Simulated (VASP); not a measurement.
A run of VASP 6.6.1 is set up as follows.

The input INCAR:

```
SYSTEM = NbC
ALGO = Normal
EDIFF = 1E-6
ENCUT = 600
GGA = PE
GGA_COMPAT = .FALSE.
ISIF = 2
ISMEAR = 0
LASPH = .TRUE.
LCHARG = .TRUE.
LELF = .TRUE.
LREAL = .FALSE.
LVHAR = .TRUE.
LWAVE = .FALSE.
NBANDS = 16
NELM = 120
PREC = Accurate
SIGMA = 0.1
```

KPOINTS

```
k-points
0
G
  10 10 10
  0 0 0
```

The input POSCAR:

```
NbC
1.0
    0.0000000000      2.2540454612      2.2540454612
    2.2540454612      0.0000000000      2.2540454612
    2.2540454612      2.2540454612      0.0000000000
Nb C
1 1
Direct
    0.0000000000      0.0000000000      0.0000000000
    0.5000000000      0.5000000000      0.5000000000
```

Potentials or basis: VASP PAW PBE potentials, release 64 (Nb_sv, C).

The run is started by

```sh
$ cat potpaw_PBE.64/Nb_sv/POTCAR potpaw_PBE.64/C/POTCAR > POTCAR
$ mpirun -np 1 vasp_std > vasp.out
```

(1) Estimate the band gap on the k mesh.

(2) Predict the pressure.

Answers

(1) zero (an odd number of electrons rules out a gap without spin polarisation).

(2) -5.2 GPa.

Caveat: the cell stands under tension; an odd number of electrons without spin polarisation forces a metal; a magnetic or distorted state may lie lower.

The PBE single point behind this (2 atoms in its input) took 49 s (wall time) on one MPI rank of Intel Xeon 8259CL. The host was shared, so the time is rough.
